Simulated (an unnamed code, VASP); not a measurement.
**AgPt3 in VASP and in the unnamed code**

Contents of INCAR:

```
PREC = Accurate ; ENCUT = 470
EDIFF = 1E-8 ; ISMEAR = -1
SIGMA = 0.08 ; LREAL = F
LASPH = T ; NELM = 120
ALGO = Normal ; ISIF = 2
LWAVE = F ; LCHARG = F
GGA = CA ; LEFG = T
NBANDS = 44 ; GGA_COMPAT = F
```

File KPOINTS:

```
Automatic mesh
0
Gamma
  9 9 9
```

File POSCAR:

```
AgPt3
1.0
    3.9000000000      0.0000000000      0.0000000000
    0.0000000000      3.9000000000      0.0000000000
    0.0000000000      0.0000000000      3.8610000000
Ag Pt
1 3
Direct
    0.0000000000      0.0000000000      0.0000000000
    0.0000000000      0.5000000000      0.5000000000
    0.5000000000      0.0000000000      0.5000000000
    0.5000000000      0.5000000000      0.0000000000
```

Input for the unnamed code:

```yaml
crystal:
  lattice:
    - [3.9, 0.0, 0.0]
    - [0.0, 3.9, 0.0]
    - [0.0, 0.0, 3.861]
  atoms:
    - { symbol: Ag, position: [0.0, 0.0, 0.0] }
    - { symbol: Pt, position: [0.0, 0.5, 0.5] }
    - { symbol: Pt, position: [0.5, 0.0, 0.5] }
    - { symbol: Pt, position: [0.5, 0.5, 0.0] }
kpoints:
  mp_grid: { grid: [9, 9, 9] }
scf:
  occupations: { method: fermi_dirac, width: 0.08 }
hamiltonian:
  xc: lda
  pseudopotentials: { kind: paw }
output:
  forces: true
  stress: true
  eigenvalues: true
  efg: { contact_densities: true }
```

Change from the starting cell: zz strain of -1 %, PAW files.

Alike in both runs: task electric field gradients; functional LDA; k mesh 9 × 9 × 9; occupations fermi-dirac, width 0.08 eV; no spin polarisation.

|  | VASP | unnamed code |
| --- | --- | --- |
| version | VASP 6.6.1 | unnamed code |
| potentials or method | VASP PAW LDA potentials, release 64 (Ag_sv_GW, Pt_sv_GW) | PAW with the unnamed code's default frozen-core files, scalar-relativistic |
| plane-wave cutoff (eV) | 470 | 420 |
| valence electrons in the cell | 73 | 73 |

The unnamed code gave:

```
size of Vzz on the site where it differs most (V/Å²) : 5.4
```

Task: Which values does VASP return?

Result: Size of Vzz on the site where it differs most (V/Å²): 24.1.

LDA's correlation is that of Perdew and Zunger in VASP and of Perdew and Wang (1992) in the unnamed code.

Spin-orbit coupling is off throughout.

How long it took:

- unnamed code: 8.9 s of wall time on 1 thread of an Arm Neoverse V2, started by `dft run input.yaml --threads 1 --pin off --max-ram 4096MiB --backend cpu --events-out ev --progress --plain --runs-dir out`.

Each run was timed once on a shared host, so it is rough. A run may also have computed things that aren't shown. The unnamed code was a development build. These times show the scale of the cost.
